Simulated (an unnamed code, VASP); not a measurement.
Two plane-wave programs on LiSi2B3

Contents of INCAR:

```
SYSTEM = LiSi2B3
  PREC = Accurate
  ENCUT = 750
  EDIFF = 1E-7
  ISMEAR = 0
  SIGMA = 0.1
  LREAL = .FALSE.
  LASPH = .TRUE.
  NELM = 120
  ALGO = Normal
  ISIF = 3
  LWAVE = .FALSE.
  LCHARG = .FALSE.
  GGA = PE
  IBRION = 2
  NSW = 100
  EDIFFG = -0.01
  GGA_COMPAT = .FALSE.
  NELMIN = 4
  KPAR = 4
```

Contents of KPOINTS:

```
Automatic mesh
0
G
  12 12 8
  0 0 0
```

File POSCAR:

```
LiSi2B3
1.0
    7.8375047859     -1.6222198359      0.0000000000
    7.8375047859      1.6222198359      0.0000000000
   -0.5938531623      0.0000000000      5.6537521978
Li Si B
2 4 6
Direct
    0.4329325797      0.5670674203      0.0000000000
    0.9733853665      0.0266146335      0.5000000000
    0.8727590136      0.8569454243      0.7825553074
    0.3817108462      0.3558092608      0.2863787750
    0.6441907392      0.6182891538      0.7136212250
    0.1430545757      0.1272409864      0.2174446926
    0.0381874756      0.5184316379      0.4917653364
    0.5358793829      0.0200582449      0.0248050395
    0.4815683621      0.9618125244      0.5082346636
    0.9799417551      0.4641206171      0.9751949605
    0.2824054773      0.2640237774      0.7563535142
    0.7359762226      0.7175945227      0.2436464858
```

Input for the unnamed code:

```yaml
crystal:
  lattice:
    - [7.8375047859, -1.6222198359, 0.0]
    - [7.8375047859, 1.6222198359, 0.0]
    - [-0.5938531623, 0.0, 5.6537521978]
  atoms:
    - { symbol: Li, position: [0.4329325797, 0.5670674203, 0.0] }
    - { symbol: Li, position: [0.9733853665, 0.0266146335, 0.5] }
    - { symbol: Si, position: [0.8727590136, 0.8569454243, 0.7825553074] }
    - { symbol: Si, position: [0.3817108462, 0.3558092608, 0.286378775] }
    - { symbol: Si, position: [0.6441907392, 0.6182891538, 0.713621225] }
    - { symbol: Si, position: [0.1430545757, 0.1272409864, 0.2174446926] }
    - { symbol: B, position: [0.0381874756, 0.5184316379, 0.4917653364] }
    - { symbol: B, position: [0.5358793829, 0.0200582449, 0.0248050395] }
    - { symbol: B, position: [0.4815683621, 0.9618125244, 0.5082346636] }
    - { symbol: B, position: [0.9799417551, 0.4641206171, 0.9751949605] }
    - { symbol: B, position: [0.2824054773, 0.2640237774, 0.7563535142] }
    - { symbol: B, position: [0.7359762226, 0.7175945227, 0.2436464858] }
basis:
  ecutwfc: 420
kpoints:
  mp_grid: { grid: [12, 12, 8] }
hamiltonian:
  xc: pbe
scf:
  occupations: { method: gaussian, width: 0.1 }
output:
  forces: true
  stress: true
  eigenvalues: true
relax:
  adjacent_minimum: "off"
  f_tol: 0.01
  max_steps: 80
  cell: { stress_tol: 0.05 }
```

Change from the starting cell: the structure that the rattled cell fell into.

Alike in both runs: task relaxation of cell and atoms; functional PBE; k mesh 12 × 12 × 8; occupations gaussian, width 0.1 eV; no spin polarisation.

```csv
,VASP,unnamed code
version,VASP 6.6.1,unnamed code
potentials or method,"VASP PAW PBE potentials, release 64 (Li_sv, Si, B)","scalar-relativistic, plane waves, PAW"
plane-wave cutoff (eV),750,420
valence electrons in the cell,40,40
```

|  | VASP | unnamed code | unnamed code less VASP |
| --- | --- | --- | --- |
| gap on the k mesh at the Fermi level, each at its own relaxed structure (eV) | none | none | - |
| relaxed volume (Å³/atom) | 11.99 | 12.00 | +0.011 |
| relaxed length of the cell vector where the two differ most in proportion (Å) | 8.038 | 8.051 | +0.0137 |

A gap of «none» marks a metal or a gap that the smearing closes.

How long it took:

- unnamed code: 239 s of wall time on 1 thread of an AMD EPYC 9R45 (Zen 5), started by `dft run input.yaml --threads 1 --pin off --max-ram 2560MiB --backend cpu --events-out ev --progress --plain --runs-dir out`.

Each time is that of a single run on a shared host, so it is rough. The unnamed code's time covers its whole relaxation, of 6 steps. The unnamed code was a development build.
